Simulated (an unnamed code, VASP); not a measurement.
**Two plane-wave programs on Ag**

File INCAR:

```
SYSTEM = Ag
PREC     = Accurate       ! precision mode
ENCUT    = 500            ! plane-wave cutoff, eV
EDIFF    = 1E-6           ! SCF threshold, eV
ISMEAR   = 0              ! smearing method
SIGMA    = 0.05           ! smearing width, eV
LREAL    = .False.        ! projectors in reciprocal space
LASPH    = .True.         ! aspherical terms in the spheres
NELM     = 120            ! most SCF steps
ALGO     = Normal         ! electronic algorithm
ISIF     = 2              ! what is computed and relaxed
LWAVE    = .False.        ! write WAVECAR
LCHARG   = .False.        ! write CHGCAR
GGA      = PE             ! functional
NBANDS   = 12             ! bands
GGA_COMPAT= .False.
```

Contents of KPOINTS:

```
Automatic mesh
0
Gamma
  18 18 18
  0 0 0
```

Contents of POSCAR:

```
Ag
1.0
    0.0000000000      2.0733989397      2.0733989397
    2.0733989397      0.0000000000      2.0733989397
    2.0733989397      2.0733989397      0.0000000000
Ag
1
Direct
    0.0000000000      0.0000000000      0.0000000000
```

Input for the unnamed code:

```yaml
crystal:
  lattice:
    - [0.0, 2.0733989397, 2.0733989397]
    - [2.0733989397, 0.0, 2.0733989397]
    - [2.0733989397, 2.0733989397, 0.0]
  atoms:
    - { symbol: Ag, position: [0.0, 0.0, 0.0] }
basis:
  ecutwfc: 600
  ecutrho_ratio: 5
kpoints:
  mp_grid: { grid: [18, 18, 18] }
hamiltonian:
  xc: pbe
scf:
  occupations: { method: gaussian, width: 0.05 }
output:
  forces: true
  stress: true
  eigenvalues: true
```

Alike in both runs: task single point; functional PBE; k mesh 18 × 18 × 18; occupations gaussian, width 0.05 eV; no spin polarisation.

```csv
,VASP,unnamed code
version,VASP 6.6.1,unnamed code
potentials or method,"VASP PAW PBE potentials, release 64 (Ag)","scalar-relativistic, plane waves, PAW"
plane-wave cutoff (eV),500,600
valence electrons in the cell,11,19
```

VASP gave:

* pressure (GPa): -0.1

**Question.** Which values does the unnamed code return?

**Answer.** Pressure (GPa): 0.0.

VASP's potentials hold 11 valence electrons a cell and the unnamed code's 19, so a difference there can come from the potentials and not from the codes.
